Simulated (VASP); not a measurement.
# HfSi3O2 (P6/mmm) in VASP: a series of runs, part 2 of 3

VASP 6.6.1.

## 3. Single point, PBE

The input, INCAR:

```
PREC = Accurate ; ENCUT = 600
EDIFF = 1E-6 ; ISMEAR = 0
SIGMA = 0.2 ; LREAL = False
LASPH = True ; NELM = 120
ALGO = Normal ; ISIF = 2
LWAVE = False ; LCHARG = False
GGA = PE ; NBANDS = 26
GGA_COMPAT = False
```

The input, KPOINTS:

```
regular mesh
0
Gamma
  4 4 5
```

The input, POSCAR:

```
HfSi3O2
1.0
    5.7924853925     -0.0000000031      0.0000000000
   -2.8962426936      5.0164395025      0.0000000000
    0.0000000000      0.0000000000      2.8247913747
Hf Si O
1 3 2
Direct
    0.0000000000      0.0000000000      0.5000000000
    0.0000000000      0.5000000000      0.0000000000
    0.5000000000      0.5000000000      0.0000000000
    0.5000000000      0.0000000000      0.0000000000
    0.6666666667      0.3333333333      0.5000000000
    0.3333333333      0.6666666667      0.5000000000
```

Potentials or basis: VASP PAW PBE potentials, release 64 (Hf_pv, Si, O).

On the command line:

```sh
$ cat potpaw_PBE.64/Hf_pv/POTCAR potpaw_PBE.64/Si/POTCAR potpaw_PBE.64/O/POTCAR > POTCAR
$ mpirun -np 1 vasp_std > vasp.out
```

It took 30 s on 1 thread of Intel Xeon 8481C, shared host; peak memory 0.23 GiB.

The run converged. Its results:

```yaml
Free_energy: -36.7669 eV
Pressure: 0.1 GPa
Band_gap_on_the_k_mesh: zero (bands 17 and 18 overlap by 0.35 eV)
```

Stress tensor (GPa, compression positive):
```
 0.34  0.00  0.00
 0.00  0.34  0.00
 0.00  0.00 -0.25
```

Levels at points of the mesh, in eV from the Fermi level:
```csv
k point,band 14,band 15,band 16,band 17,band 18,band 19,band 20,band 21
"(0.00, 0.00, 0.00)",-1.76,-1.76,-0.67,-0.67,0.02,1.53,2.04,2.04
"(0.50, 0.00, 0.00)",-3.78,-1.65,-1.22,-1.03,-0.27,2.00,3.07,3.76
```

Caveat: the k points lie up to 0.44 Å⁻¹ apart; spin-orbit coupling is left out, which moves the levels of the heavy elements.

## 4. Single point, PBE

This run uses another cell than the first one, of 20.03 Å³/atom.

The input, INCAR:

```
SYSTEM = HfSi3O2
ALGO     = Normal         ! electronic algorithm
EDIFF    = 1E-6           ! SCF threshold, eV
ENCUT    = 600            ! plane-wave cutoff, eV
GGA      = PE             ! functional
GGA_COMPAT= .False.      
ISIF     = 2              ! what is computed and relaxed
ISMEAR   = 0              ! smearing method
LASPH    = .True.         ! aspherical terms in the spheres
LCHARG   = .False.        ! write CHGCAR
LREAL    = .False.        ! projectors in reciprocal space
LWAVE    = .False.        ! write WAVECAR
NBANDS   = 26             ! bands
NELM     = 120            ! most SCF steps
PREC     = Accurate       ! precision mode
SIGMA    = 0.2            ! smearing width, eV
```

The input, KPOINTS:

```
k-points
0
Gamma
  5 5 2
  0 0 0
```

The input, POSCAR:

```
HfSi3O2
1.0
    4.3193621932      0.0000000032      0.0000000000
   -2.1596810994      3.7406773859      0.0000000000
    0.0000000000      0.0000000000      7.4394419914
Hf Si O
1 3 2
Direct
    0.0000000000      0.0000000000      0.0000000000
    0.3333333333      0.6666666667      0.5000000000
    0.6666666667      0.3333333333      0.5000000000
    0.0000000000      0.0000000000      0.5000000000
    0.0000000000      0.0000000000      0.7396845917
    0.0000000000      0.0000000000      0.2603154083
```

Potentials or basis: VASP PAW PBE potentials, release 64 (Hf_pv, Si, O).

On the command line:

```sh
$ cat potpaw_PBE.64/Hf_pv/POTCAR potpaw_PBE.64/Si/POTCAR potpaw_PBE.64/O/POTCAR > POTCAR
$ mpirun -np 1 vasp_std > vasp.out
```

OUTCAR:

```text
SYSTEM = HfSi3O2
   EDIFF = 1E-6
   ENCUT = 600
   GGA = PE
   ISIF = 2
   ISMEAR = 0
   LASPH = .True.
   LREAL = .False.
   NELM = 120
   PREC = Accurate

 ion  position               nearest neighbor table
   1  0.000  0.000  0.000-   5 1.94   6 1.94
   2  0.333  0.667  0.500-   3 2.49   4 2.49   3 2.49   4 2.49   4 2.49   3 2.49
   3  0.667  0.333  0.500-   2 2.49   4 2.49   2 2.49   4 2.49   4 2.49   2 2.49
   4  0.000  0.000  0.500-   5 1.78   6 1.78   2 2.49   3 2.49   3 2.49   2 2.49   3 2.49   2 2.49

   5  0.000  0.000  0.740-   4 1.78   1 1.94
   6  0.000  0.000  0.260-   4 1.78   1 1.94

  LATTYP: Found a hexagonal cell.
 ALAT       =     4.3193621932
 C/A-ratio  =     1.7223473417

  Lattice vectors:

 A1 = (   4.3193621932,   0.0000000032,   0.0000000000)
 A2 = (  -2.1596810994,   3.7406773859,   0.0000000000)
 A3 = (   0.0000000000,   0.0000000000,   7.4394419914)

Analysis of symmetry for initial positions (statically):
=====================================================================
 Subroutine PRICEL returns:
 Original cell was already a primitive cell.

 Routine SETGRP: Setting up the symmetry group for a
 hexagonal supercell.

 Subroutine GETGRP returns: Found 24 space group operations
 (whereof 24 operations were pure point group operations)
 out of a pool of 24 trial point group operations.

The static configuration has the point symmetry D_6h.

Analysis of symmetry for dynamics (positions and initial velocities):
=====================================================================
 Subroutine PRICEL returns:
 Original cell was already a primitive cell.

 Routine SETGRP: Setting up the symmetry group for a
 hexagonal supercell.

[... 113 lines left out ...]
   EFERMI_NEDOS =   21; number of points for ismear=-14 and -15
   IALGO  =     38    algorithm
   IMIX   =      4    mixing-type and parameters
     AMIX     =   0.40;   BMIX     =  1.00
     AMIX_MAG =   1.60;   BMIX_MAG =  1.00
  volume/ion in A,a.u.               =      20.03       135.19
  Fermi-wavevector in a.u.,A,eV,Ry     =   1.074643  2.030782 15.712804  1.154859
  Thomas-Fermi vector in A             =   2.210477
   LORBIT       =      0    0 simple, 1 ext, 2 COOP (PROOUT), +10 PAW based schemes
   GGA     = PE    functional components
   LHFCALC =     F    Hartree Fock is set to
   AEXX    =    0.0000 exact exchange contribution
   IVDW    =     0    specifies the selected vdW correction
   LEPSILON=     F    determine dielectric tensor
   LRPA    =     F    only Hartree local field effects (RPA)
 non-spin polarized calculation
 Gauss-broadening in eV      SIGMA  =   0.20
  energy-cutoff  :      600.00
  volume of cell :      120.20
 maximum number of plane-waves:      4036
 NGX is ok and might be reduce to    36
   NGX = 17   NGY = 17   NGZ = 29

 number of electron      33.9999995 magnetization

 Free energy of the ion-electron system (eV)
  ---------------------------------------------------
  ext. energy  EPLUGINS =         0.00000000
  ---------------------------------------------------
  free energy    TOTEN  =       -38.36267900 eV

  energy without entropy =      -38.29196264  energy(sigma->0) =      -38.32732082

 E-fermi :   3.8384     XC(G=0):  -9.0511

 val. band max:        3.7900216181   @ k =   0.4000   0.2000   0.0000
 cond. band min:       3.9679291913   @ k =   0.4000   0.0000   0.5000
 fundamental gap:      0.1779075732
 Fermi energy:         3.8383998425

 k-point     1 :       0.0000    0.0000    0.0000
  band No.  band energies     occupation
      1     -28.3077      2.00000
      2     -28.3077      2.00000
      3     -28.1854      2.00000
      4     -15.6469      2.00000
      5     -14.6224      2.00000
      6      -8.4266      2.00000
[... 279 lines left out ...]
     25       7.6130      0.00000
     26       9.1456      0.00000

------------------------ aborting loop because EDIFF is reached ----------------------------------------

  FORCE on cell =-STRESS in cart. coord.  units (eV):
  Direction    XX          YY          ZZ          XY          YZ          ZX
  --------------------------------------------------------------------------------------
  -------------------------------------------------------------------------------------
  Total        0.0710654      0.0710654     -0.6153981     -0.0000000      0.0000000     -0.0000000
  in kB        0.9472372      0.9472372     -8.2026943     -0.0000000      0.0000000     -0.0000000
  external PRESSURE =      -2.1027400 kB  Pullay stress =       0.0000000 kB

 VOLUME and BASIS-vectors are now :
 -----------------------------------------------------------------------------
  energy-cutoff  :      600.00
  volume of cell :      120.20
      direct lattice vectors                 reciprocal lattice vectors
     4.319362193  0.000000003  0.000000000     0.231515662  0.133665630  0.000000000
    -2.159681099  3.740677386  0.000000000    -0.000000000  0.267331260  0.000000000
     0.000000000  0.000000000  7.439441991     0.000000000  0.000000000  0.134418684

 POSITION                                       TOTAL-FORCE (eV/Angst)
 -----------------------------------------------------------------------------------
      0.00000      0.00000      0.00000         0.000000      0.000000      0.000000
     -0.00000      2.49378      3.71972        -0.000000      0.000000     -0.000000
      2.15968      1.24689      3.71972         0.000000     -0.000000      0.000000
      0.00000      0.00000      3.71972         0.000000      0.000000      0.000000
      0.00000      0.00000      5.50284        -0.000000     -0.000000      0.160718
      0.00000      0.00000      1.93660         0.000000     -0.000000     -0.160718
 -----------------------------------------------------------------------------------
    total drift:                                0.000000     -0.000000     -0.000000

  FREE ENERGIE OF THE ION-ELECTRON SYSTEM (eV)
  ---------------------------------------------------
  free  energy   TOTEN  =       -38.3626789967 eV

  energy  without entropy=      -38.2919626440  energy(sigma->0) =      -38.32732082
```

OSZICAR:

```text
N       E                     dE             d eps       ncg     rms          rms(c)
DAV:   1     0.165050284878E+03    0.16505E+03   -0.17256E+04   520   0.128E+03
DAV:   2    -0.303521640069E+02   -0.19540E+03   -0.18328E+03   664   0.267E+02
DAV:   3    -0.464924077643E+02   -0.16140E+02   -0.15870E+02   664   0.673E+01
DAV:   4    -0.467669331523E+02   -0.27453E+00   -0.27381E+00   654   0.981E+00
DAV:   5    -0.467721983668E+02   -0.52652E-02   -0.52596E-02   662   0.127E+00    0.430E+01
DAV:   6    -0.391506430123E+02    0.76216E+01   -0.44961E+01   590   0.340E+01    0.387E+01
DAV:   7    -0.385797400543E+02    0.57090E+00   -0.68057E+00   586   0.126E+01    0.280E+01
DAV:   8    -0.396225201134E+02   -0.10428E+01   -0.99072E+00   610   0.862E+00    0.112E+01
DAV:   9    -0.383736735758E+02    0.12488E+01   -0.65018E+00   606   0.608E+00    0.388E+00
DAV:  10    -0.383693378712E+02    0.43357E-02   -0.13284E-01   590   0.176E+00    0.758E-01
DAV:  11    -0.383641462204E+02    0.51917E-02   -0.88920E-03   626   0.490E-01    0.427E-01
DAV:  12    -0.383630525837E+02    0.10936E-02   -0.98020E-03   568   0.440E-01    0.478E-01
DAV:  13    -0.383627283951E+02    0.32419E-03   -0.14521E-03   590   0.212E-01    0.235E-01
DAV:  14    -0.383626848474E+02    0.43548E-04   -0.25926E-04   580   0.867E-02    0.467E-02
DAV:  15    -0.383626806716E+02    0.41758E-05   -0.36334E-05   586   0.329E-02    0.411E-02
DAV:  16    -0.383626787528E+02    0.19188E-05   -0.64876E-06   572   0.129E-02    0.580E-03
DAV:  17    -0.383626789967E+02   -0.24393E-06   -0.85838E-07   318   0.514E-03
   1 F= -.38362679E+02 E0= -.38327321E+02  d E =-.707164E-01
```

It took 36 s on 1 thread of Intel Xeon 8481C, shared host; peak memory 0.27 GiB.

Results:

```yaml
Free_energy: -38.3627 eV
Pressure: -0.2 GPa
Largest_force: 0.161 eV/Å
Band_gap_on_the_k_mesh: zero (bands 17 and 18 overlap by 2.00 eV)
```

Forces in eV/Å, atoms in the order of the input:
```
Hf   0.000  0.000  0.000
Si   0.000  0.000  0.000
Si   0.000  0.000  0.000
Si   0.000  0.000  0.000
O    0.000  0.000  0.161
O    0.000  0.000 -0.161
```

Levels at points of the mesh, in eV from the Fermi level:
```csv
k point,band 14,band 15,band 16,band 17,band 18,band 19,band 20,band 21
"(0.00, 0.00, 0.00)",-3.00,-2.67,-1.92,-1.61,-0.98,-0.98,0.82,0.82
"(0.00, 0.00, 0.50)",-3.00,-3.00,-1.61,-1.57,-1.57,-1.23,0.79,0.79
```

Caveat: the k points lie up to 0.42 Å⁻¹ apart, too coarse for converged energies and pressures of a metal; spin-orbit coupling is left out, which moves the levels of the heavy elements.

[end of part 2 of 3]

The gap in the log of VASP goes by the Fermi energy; the results here count the filled bands.